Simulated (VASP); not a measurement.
# Zr3TiB4 (P-6m2) in VASP: a series of runs

Runs on Zr3TiB4. Level: PBE. Tasks: single point, relaxation of cell and atoms.

Everything below comes from runs of VASP 6.6.1. Logs are shortened: lines on timing, memory, paths and dates and some standing lists are left out, and cuts for length are marked.

## 1. The cell of the first run

The structure is hexagonal, space group P-6m2 (No. 187). The conventional cell has a = 3.124 Å, b = 3.124 Å, c = 12.289 Å, α = 90.00°, β = 90.00°, γ = 120.00°. Zr (site symmetry 3m) has 6 B at 2.51 Å and 9 Zr at 3.12 to 3.34 Å and 1 Ti at 3.33 Å within 3.4 Å. Zr (site symmetry -6m2) has 12 Zr at 3.12 to 3.34 Å within 4.1 Å. Ti (site symmetry -6m2) has 12 B at 2.40 to 2.41 Å and 6 Ti at 3.12 Å within 3.2 Å. Within 2.6 Å of B (site symmetry 3m) lie 3 B at 1.80 Å and 3 Ti at 2.40 Å and 3 Zr at 2.51 Å. B (site symmetry 3m) has 3 B at 1.80 Å and 3 Ti at 2.41 Å and 3 Zr at 2.51 Å within 2.6 Å.

## 2. Single point, PBE

Input file INCAR:

```
ALGO = Normal ; EDIFF = 1E-7
ENCUT = 520 ; GGA = PE
ISIF = 2 ; ISMEAR = 0
LASPH = T ; LCHARG = T
LELF = T ; LREAL = F
LVHAR = T ; LWAVE = F
NBANDS = 40 ; NELM = 60
PREC = Accurate ; SIGMA = 0.2
```

Input file KPOINTS:

```
k-points
0
Gamma
  6 6 2
```

Input file POSCAR:

```
Zr3TiB4
1.0
    3.1241806114      0.0000000000      0.0000000000
   -1.5620903057      2.7056197755      0.0000000000
    0.0000000000      0.0000000000     12.2888022417
Zr Ti B
3 1 4
Direct
    0.0000000000      0.0000000000      0.7289418357
    0.0000000000      0.0000000000      0.2710581643
    0.3333333333      0.6666666667      0.5000000000
    0.0000000000      0.0000000000      0.0000000000
    0.3333333333      0.6666666667      0.8708958909
    0.6666666667      0.3333333333      0.8704522304
    0.3333333333      0.6666666667      0.1291041091
    0.6666666667      0.3333333333      0.1295477696
```

Potentials or basis: VASP PAW PBE potentials, release 64 (Zr_sv, Ti_sv, B).

Command:

```sh
$ cat potpaw_PBE.64/Zr_sv/POTCAR potpaw_PBE.64/Ti_sv/POTCAR potpaw_PBE.64/B/POTCAR > POTCAR
$ mpirun -np 1 vasp_std > vasp.out
```

OUTCAR:

```text
EDIFF = 1E-7
   ENCUT = 520
   GGA = PE
   ISIF = 2
   ISMEAR = 0
   LASPH = T
   LREAL = F
   NELM = 60
   PREC = Accurate

 ion  position               nearest neighbor table
   1  0.000  0.000  0.729-   6 2.51   6 2.51   6 2.51   5 2.51   5 2.51   5 2.51   4 3.33   3 3.34
                             3 3.34   3 3.34
   2  0.000  0.000  0.271-   8 2.51   8 2.51   8 2.51   7 2.51   7 2.51   7 2.51   4 3.33   3 3.34
                             3 3.34   3 3.34
   3  0.333  0.667  0.500-   1 3.34   2 3.34   1 3.34   2 3.34   1 3.34   2 3.34
   4  0.000  0.000  0.000-   5 2.40   7 2.40   5 2.40   7 2.40   5 2.40   7 2.40   6 2.41   8 2.41
                             6 2.41   8 2.41   6 2.41   8 2.41   1 3.33   2 3.33
   5  0.333  0.667  0.871-   6 1.80   6 1.80   6 1.80   4 2.40   4 2.40   4 2.40   1 2.51   1 2.51
                             1 2.51
   6  0.667  0.333  0.870-   5 1.80   5 1.80   5 1.80   4 2.41   4 2.41   4 2.41   1 2.51   1 2.51
                             1 2.51
   7  0.333  0.667  0.129-   8 1.80   8 1.80   8 1.80   4 2.40   4 2.40   4 2.40   2 2.51   2 2.51
                             2 2.51
   8  0.667  0.333  0.130-   7 1.80   7 1.80   7 1.80   4 2.41   4 2.41   4 2.41   2 2.51   2 2.51
                             2 2.51

  LATTYP: Found a hexagonal cell.
 ALAT       =     3.1241806114
 C/A-ratio  =     3.9334480846

  Lattice vectors:

 A1 = (   3.1241806114,   0.0000000000,   0.0000000000)
 A2 = (  -1.5620903057,   2.7056197755,   0.0000000000)
 A3 = (   0.0000000000,   0.0000000000,  12.2888022417)

Analysis of symmetry for initial positions (statically):
=====================================================================
 Subroutine PRICEL returns:
 Original cell was already a primitive cell.

 Routine SETGRP: Setting up the symmetry group for a
 hexagonal supercell.

 Subroutine GETGRP returns: Found 12 space group operations
 (whereof 12 operations were pure point group operations)
 out of a pool of 24 trial point group operations.

The static configuration has the point symmetry D_3h.

Analysis of symmetry for dynamics (positions and initial velocities):
=====================================================================
 Subroutine PRICEL returns:
 Original cell was already a primitive cell.

 Routine SETGRP: Setting up the symmetry group for a
 hexagonal supercell.

 Subroutine GETGRP returns: Found 12 space group operations
 (whereof 12 operations were pure point group operations)
 out of a pool of 24 trial point group operations.

The dynamic configuration has the point symmetry D_3h.

 Subroutine INISYM returns: Found 12 space group operations
 (whereof 12 operations are pure point group operations),
 and found     1 'primitive' translations

----------------------------------------------------------------------------------------

                                     Primitive cell

  volume of cell :     103.8753

  direct lattice vectors                    reciprocal lattice vectors
     3.124180611  0.000000000  0.000000000     0.320083927  0.184800542  0.000000000
    -1.562090306  2.705619776  0.000000000     0.000000000  0.369601083  0.000000000
     0.000000000  0.000000000 12.288802242     0.000000000  0.000000000  0.081374896

  length of vectors
     3.124180611  3.124180611 12.288802242     0.369601083  0.369601083  0.081374896

  position of ions in fractional coordinates (direct lattice)
     0.000000000  0.000000000  0.728941836
     0.000000000  0.000000000  0.271058164
     0.333333333  0.666666667  0.500000000
     0.000000000  0.000000000  0.000000000
     0.333333333  0.666666667  0.870895891
     0.666666667  0.333333333  0.870452230
     0.333333333  0.666666667  0.129104109
     0.666666667  0.333333333  0.129547770

  ion indices of the primitive-cell ions
   primitive index   ion index
                 1           1
                 2           2
                 3           3
                 4           4
                 5           5
                 6           6
                 7           7
[... 50 lines left out ...]
   LORBIT       =      0    0 simple, 1 ext, 2 COOP (PROOUT), +10 PAW based schemes
   GGA     = PE    functional components
   LHFCALC =     F    Hartree Fock is set to
   AEXX    =    0.0000 exact exchange contribution
   IVDW    =     0    specifies the selected vdW correction
   LEPSILON=     F    determine dielectric tensor
   LRPA    =     F    only Hartree local field effects (RPA)
 non-spin polarized calculation
 Gauss-broadening in eV      SIGMA  =   0.20
  energy-cutoff  :      520.00
  volume of cell :      103.88
 maximum number of plane-waves:      2828
 NGX is ok and might be reduce to    24

 number of electron      60.0000002 magnetization

 Free energy of the ion-electron system (eV)
  ---------------------------------------------------
  ext. energy  EPLUGINS =         0.00000000
  ---------------------------------------------------
  free energy    TOTEN  =       -66.16504820 eV

  energy without entropy =      -66.10499442  energy(sigma->0) =      -66.13502131

 E-fermi :   9.3682     XC(G=0): -11.8585

 val. band max:        9.2700494568   @ k =   0.1667   0.0000   0.0000
 cond. band min:       9.4143285355   @ k =   0.3333   0.3333   0.5000
 fundamental gap:      0.1442790787
 Fermi energy:         9.3681952600

 k-point     1 :       0.0000    0.0000    0.0000
  band No.  band energies     occupation
      1     -47.4384      2.00000
      2     -39.1569      2.00000
      3     -39.1027      2.00000
      4     -39.0861      2.00000
      5     -23.8452      2.00000
      6     -23.5341      2.00000
[... 32 lines left out ...]
     39      11.8868      0.00000
     40      11.8868      0.00000

 k-point     2 :       0.1667    0.0000    0.0000
  band No.  band energies     occupation
      1     -47.4291      2.00000
      2     -39.1226      2.00000
      3     -39.0703      2.00000
      4     -39.0568      2.00000
      5     -23.8303      2.00000
      6     -23.6095      2.00000
[... 505 lines left out ...]
     39      13.3434      0.00000
     40      13.7395      0.00000

 k-point    14 :       0.3333    0.3333    0.5000
  band No.  band energies     occupation
      1     -47.3967      2.00000
      2     -38.9985      2.00000
      3     -38.9547      2.00000
      4     -38.9547      2.00000
      5     -23.7778      2.00000
      6     -23.7400      2.00000
[... 32 lines left out ...]
     39      13.3605      0.00000
     40      13.7037      0.00000

------------------------ aborting loop because EDIFF is reached ----------------------------------------

  FORCE on cell =-STRESS in cart. coord.  units (eV):
  Direction    XX          YY          ZZ          XY          YZ          ZX
  --------------------------------------------------------------------------------------
  -------------------------------------------------------------------------------------
  Total       -0.1205499     -0.1205499      0.1466704      0.0000000     -0.0000000     -0.0000000
  in kB       -1.8593657     -1.8593657      2.2622493      0.0000000     -0.0000000     -0.0000000
  external PRESSURE =      -0.4854940 kB  Pullay stress =       0.0000000 kB

 VOLUME and BASIS-vectors are now :
 -----------------------------------------------------------------------------
  energy-cutoff  :      520.00
  volume of cell :      103.88
      direct lattice vectors                 reciprocal lattice vectors
     3.124180611  0.000000000  0.000000000     0.320083927  0.184800542  0.000000000
    -1.562090306  2.705619776  0.000000000     0.000000000  0.369601083  0.000000000
     0.000000000  0.000000000 12.288802242     0.000000000  0.000000000  0.081374896

 POSITION                                       TOTAL-FORCE (eV/Angst)
 -----------------------------------------------------------------------------------
      0.00000      0.00000      8.95782         0.000000     -0.000000     -0.025156
      0.00000      0.00000      3.33098         0.000000     -0.000000      0.025156
     -0.00000      1.80375      6.14440        -0.000000      0.000000      0.000000
      0.00000      0.00000      0.00000        -0.000000     -0.000000      0.000000
     -0.00000      1.80375     10.70227        -0.000000     -0.000000     -0.009829
      1.56209      0.90187     10.69682        -0.000000     -0.000000      0.001777
     -0.00000      1.80375      1.58653         0.000000     -0.000000      0.009829
      1.56209      0.90187      1.59199        -0.000000     -0.000000     -0.001777
 -----------------------------------------------------------------------------------
    total drift:                                0.000000     -0.000000     -0.000000

  FREE ENERGIE OF THE ION-ELECTRON SYSTEM (eV)
  ---------------------------------------------------
  free  energy   TOTEN  =       -66.1650481978 eV

  energy  without entropy=      -66.1049944209  energy(sigma->0) =      -66.13502131
```

It took 45 s on 1 thread of Intel Xeon 6975P-C (Granite Rapids), shared host; peak memory 0.24 GiB.

Results:

```yaml
Free_energy: -66.1650 eV
Pressure: 0.0 GPa
Largest_force: 0.025 eV/Å
Band_gap_on_the_k_mesh: zero (bands 30 and 31 overlap by 0.56 eV)
```

Forces in eV/Å, atoms in the order of the input:
```
Zr   0.000  0.000 -0.025
Zr   0.000  0.000  0.025
Zr   0.000  0.000  0.000
Ti   0.000  0.000  0.000
B    0.000  0.000 -0.010
B    0.000  0.000  0.002
B    0.000  0.000  0.010
B    0.000  0.000 -0.002
```

Caveat: the k points lie up to 0.39 Å⁻¹ apart, too coarse for converged energies and pressures of a metal.

## 3. Single point, PBE

This run uses another cell than the first one, of 12.95 Å³/atom.

Input file INCAR:

```
ALGO = Normal
EDIFF = 1E-7
ENCUT = 520
GGA = PE
ISIF = 2
ISMEAR = 0
LASPH = True
LCHARG = False
LREAL = False
LWAVE = False
NBANDS = 40
NELM = 100
PREC = Accurate
SIGMA = 0.1
```

Input file KPOINTS:

```
k-points
0
Gamma
  12 12 4
```

Input file POSCAR:

```
Zr3TiB4
1.0
    3.1244220559      0.0000000000      0.0000000000
   -1.5622110279      2.7058288725      0.0000000000
    0.0000000000      0.0000000000     12.2559712376
Zr Ti B
3 1 4
Direct
    0.0000000000      0.0000000000      0.7273897435
    0.0000000000      0.0000000000      0.2726102565
    0.3333333333      0.6666666667      0.5000000000
    0.0000000000      0.0000000000      0.0000000000
    0.3333333333      0.6666666667      0.8702664525
    0.6666666667      0.3333333333      0.8699862997
    0.3333333333      0.6666666667      0.1297335475
    0.6666666667      0.3333333333      0.1300137003
```

Potentials or basis: VASP PAW PBE potentials, release 64 (Zr_sv, Ti_sv, B).

Command:

```sh
$ cat potpaw_PBE.64/Zr_sv/POTCAR potpaw_PBE.64/Ti_sv/POTCAR potpaw_PBE.64/B/POTCAR > POTCAR
$ mpirun -np 1 vasp_std > vasp.out
```

Run time: 2.6 min. Hardware: 1 thread of Intel Xeon 6975P-C (Granite Rapids), shared host; peak memory 0.34 GiB.

The run converged. Its results:

- Free energy: -66.1368 eV
- Pressure: 0.1 GPa
- Largest force: 0.012 eV/Å
- Band gap on the k mesh: zero (bands 30 and 31 overlap by 0.79 eV)

Forces on the atoms (eV/Å):
```
Zr   0.000  0.000 -0.012
Zr   0.000  0.000  0.012
Zr   0.000  0.000  0.000
Ti   0.000  0.000  0.000
B    0.000  0.000  0.000
B    0.000  0.000  0.001
B    0.000  0.000  0.000
B    0.000  0.000 -0.001
```

Levels at points of the mesh, in eV from the Fermi level:
| k point | band 28 | band 29 | band 30 | band 31 | band 32 | band 33 |
| --- | --- | --- | --- | --- | --- | --- |
| (0.00, 0.00, 0.00) | -0.30 | 0.14 | 0.30 | 0.30 | 0.92 | 0.92 |
| (0.50, 0.00, 0.00) | -1.88 | -1.52 | -0.22 | 0.98 | 1.04 | 1.68 |
| (0.00, 0.00, 0.50) | -0.37 | 0.29 | 0.29 | 0.41 | 0.91 | 0.91 |
| (0.50, 0.00, 0.50) | -1.98 | -1.52 | -0.20 | 0.94 | 1.03 | 2.06 |

## 4. Single point, PBE

This run uses another cell than the first one, of 12.95 Å³/atom.

Input file INCAR:

```
PREC = Accurate
ENCUT = 520
EDIFF = 1E-6
ISMEAR = 0
SIGMA = 0.1
LREAL = F
LASPH = T
NELM = 60
ALGO = Normal
ISIF = 2
LWAVE = F
LCHARG = F
GGA = PE
NBANDS = 40
```

Input file KPOINTS:

```
Automatic mesh
0
Gamma
  12 12 4
```

Input file POSCAR:

```
Zr3TiB4
1.0
    3.1245441832      0.0000000000      0.0000000000
   -1.5622720916      2.7059346379      0.0000000000
    0.0000000000      0.0000000000     12.2558850330
Zr Ti B
3 1 4
Direct
    0.0000000000      0.0000000000      0.7273696419
    0.0000000000      0.0000000000      0.2726303581
    0.3333333333      0.6666666667      0.5000000000
    0.0000000000      0.0000000000      0.0000000000
    0.3333333333      0.6666666667      0.8702567388
    0.6666666667      0.3333333333      0.8699802818
    0.3333333333      0.6666666667      0.1297432612
    0.6666666667      0.3333333333      0.1300197182
```

Command:

```sh
$ cat potpaw_PBE.64/Zr_sv/POTCAR potpaw_PBE.64/Ti_sv/POTCAR potpaw_PBE.64/B/POTCAR > POTCAR
$ mpirun -np 1 vasp_std > vasp.out
```

Run time: 2.4 min. Hardware: 1 thread of Intel Xeon 6975P-C (Granite Rapids), shared host; peak memory 0.35 GiB.

It converged, with:

```yaml
Free_energy: -66.1368 eV
Pressure: 0.1 GPa
Largest_force: 0.009 eV/Å
Band_gap_on_the_k_mesh: zero (bands 30 and 31 overlap by 0.79 eV)
```

Forces in eV/Å, atoms in the order of the input:
```
Zr   0.000  0.000 -0.009
Zr   0.000  0.000  0.009
Zr   0.000  0.000  0.000
Ti   0.000  0.000  0.000
B    0.000  0.000  0.000
B    0.000  0.000  0.000
B    0.000  0.000  0.000
B    0.000  0.000  0.000
```

Levels at points of the mesh, in eV from the Fermi level:
| k point | band 26 | band 27 | band 28 | band 29 | band 30 | band 31 | band 32 | band 33 | band 34 | band 35 |
| --- | --- | --- | --- | --- | --- | --- | --- | --- | --- | --- |
| (0.00, 0.00, 0.00) | -1.34 | -0.54 | -0.30 | 0.14 | 0.30 | 0.30 | 0.92 | 0.92 | 1.35 | 1.35 |
| (0.50, 0.00, 0.00) | -2.54 | -2.30 | -1.88 | -1.52 | -0.22 | 0.98 | 1.04 | 1.68 | 2.59 | 2.64 |
| (0.00, 0.00, 0.50) | -1.34 | -0.74 | -0.37 | 0.29 | 0.29 | 0.41 | 0.91 | 0.91 | 1.38 | 1.38 |
| (0.50, 0.00, 0.50) | -2.60 | -2.09 | -1.98 | -1.52 | -0.20 | 0.94 | 1.03 | 2.06 | 2.14 | 2.54 |

## 5. Relaxation of cell and atoms, PBE

This run uses another cell than the first one, of 12.51 Å³/atom.

Input file INCAR:

```
SYSTEM = Zr3TiB4
PREC = Accurate ; ENCUT = 600
EDIFF = 1E-7 ; ISMEAR = 0
SIGMA = 0.2 ; LREAL = .FALSE.
LASPH = .TRUE. ; NELM = 80
ALGO = Normal ; ISIF = 3
LWAVE = .FALSE. ; LCHARG = .FALSE.
GGA = PE ; IBRION = 2
NSW = 36 ; EDIFFG = -0.08
```

Input file KPOINTS:

```
Automatic mesh
0
G
  6 6 2
  0 0 0
```

Input file POSCAR:

```
Zr3TiB4
1.0
    3.1300000000      0.0000000000      0.0000000000
   -1.5650000000      2.7106595100      0.0000000000
    0.0000000000      0.0000000000     11.8000000000
Zr Ti B
3 1 4
Direct
    0.0000000000      0.0000000000      0.7050000000
    0.0000000000      0.0000000000      0.2950000000
    0.3333333300      0.6666666700      0.5000000000
    0.0000000000      0.0000000000      0.0000000000
    0.3333333300      0.6666666700      0.8550000000
    0.6666666700      0.3333333300      0.8550000000
    0.3333333300      0.6666666700      0.1450000000
    0.6666666700      0.3333333300      0.1450000000
```

Command:

```sh
$ cat potpaw_PBE.64/Zr_sv/POTCAR potpaw_PBE.64/Ti_sv/POTCAR potpaw_PBE.64/B/POTCAR > POTCAR
$ mpirun -np 1 vasp_std > vasp.out
```

Wall time 6.7 min (1 thread of Intel Xeon 6975P-C (Granite Rapids), shared host); peak memory 0.3 GiB.

Results (log left out):

| Item | Value |
| --- | --- |
| Free energy | -66.1664 eV |
| Relaxed volume | 13.01 Å³/atom |
| Relaxed cell | a = 3.123 Å, b = 3.123 Å, c = 12.321 Å, α = 90.00°, β = 90.00°, γ = 120.00° |
| Space group after relaxing (to 0.1 Å) | P-6m2 (No. 187) |
| Energy gained by relaxing | 78.2 meV/atom |
| Ionic steps | 9 |
| Pressure after relaxing | -0.4 GPa |
| Largest force after relaxing | 0.032 eV/Å |
| Band gap on the k mesh | zero (bands 30 and 31 overlap by 0.58 eV) |

Forces on the atoms (eV/Å):
```
Zr   0.000  0.000 -0.004
Zr   0.000  0.000  0.004
Zr   0.000  0.000  0.000
Ti   0.000  0.000  0.000
B    0.000  0.000  0.011
B    0.000  0.000  0.032
B    0.000  0.000 -0.011
B    0.000  0.000 -0.032
```

Stress tensor (GPa, compression positive):
```
-0.24  0.00  0.00
 0.00 -0.24  0.00
 0.00  0.00 -0.60
```

Step by step:
| step | energy change (eV) | largest force (eV/Å) | pressure (GPa) | volume (Å³) |
| --- | --- | --- | --- | --- |
| 1 | 0.0000 | 1.4875 | 2.81 | 100.12 |
| 2 | -0.2364 | 0.9186 | -2.01 | 103.33 |
| 3 | -0.3121 | 0.5533 | -5.70 | 106.28 |
| 4 | -0.4623 | 0.6054 | -2.14 | 104.42 |
| 5 | -0.5233 | 0.6776 | 2.26 | 102.39 |
| 6 | -0.5905 | 0.4155 | 1.41 | 102.92 |
| 7 | -0.6232 | 0.0939 | 0.55 | 103.57 |
| 8 | -0.6234 | 0.0668 | 0.49 | 103.62 |
| 9 | -0.6259 | 0.0320 | -0.36 | 104.07 |

Final structure:
```
CELL_PARAMETERS angstrom
3.12291 0.00000 0.00000
-1.56145 2.70452 0.00000
0.00000 0.00000 12.32131
ATOMIC_POSITIONS crystal
Zr 0.00000 0.00000 0.72882
Zr 0.00000 0.00000 0.27118
Zr 0.33333 0.66667 0.50000
Ti 0.00000 0.00000 0.00000
B 0.33333 0.66667 0.87066
B 0.66667 0.33333 0.87017
B 0.33333 0.66667 0.12934
B 0.66667 0.33333 0.12983
```

Levels at points of the mesh, in eV from the Fermi level:
```csv
k point,band 27,band 28,band 29,band 30,band 31,band 32,band 33,band 34
"(0.00, 0.00, 0.00)",-0.60,-0.34,0.16,0.37,0.37,0.97,0.97,1.38
"(0.50, 0.00, 0.00)",-2.26,-1.84,-1.51,-0.20,0.97,1.04,1.74,2.64
"(0.00, 0.00, 0.50)",-0.74,-0.44,0.36,0.36,0.40,0.95,0.95,1.41
"(0.50, 0.00, 0.50)",-2.08,-1.93,-1.50,-0.18,0.93,1.02,2.10,2.21
```

Caveat: the k points lie up to 0.39 Å⁻¹ apart in the final cell, too coarse for converged energies and pressures of a metal; the relaxation stopped at a loose force limit of 0.08 eV/Å, so its end isn't a converged minimum.

## 6. Summary

```csv
task,cell,k mesh,cutoff (eV),smearing,gap on the mesh (eV),pressure (GPa),largest force (eV/Å)
single point,"a = 3.124, b = 3.124, c = 12.289 Å, angles 90.0, 90.0, 120.0°, 8 atoms, atomic positions A",6 × 6 × 2,520,gaussian 0.2 eV,none,0.0,0.03
single point,"a = 3.124, b = 3.124, c = 12.256 Å, angles 90.0, 90.0, 120.0°, 8 atoms, atomic positions B",12 × 12 × 4,520,gaussian 0.1 eV,none,0.1,0.01
single point,"a = 3.125, b = 3.125, c = 12.256 Å, angles 90.0, 90.0, 120.0°, 8 atoms, atomic positions B",12 × 12 × 4,520,gaussian 0.1 eV,none,0.1,0.01
relaxation of cell and atoms,"relaxed from a = 3.130, b = 3.130, c = 11.800 Å, angles 90.0, 90.0, 120.0°, 8 atoms, atomic positions C",6 × 6 × 2,600,gaussian 0.2 eV,none,-0.4,0.03
```

Alike in all rows: level PBE; potentials or basis VASP PAW PBE potentials, release 64 (Zr_sv, Ti_sv, B); no spin polarisation.

Caveats: some runs use coarse meshes; the relaxation stopped at a loose force limit of 0.08 eV/Å, so its end isn't a converged minimum (at least some runs).

Total energies depend on the potentials used, so only differences within one code and one set of settings carry meaning.

The gap in the log of VASP goes by the Fermi energy; the results here count the filled bands.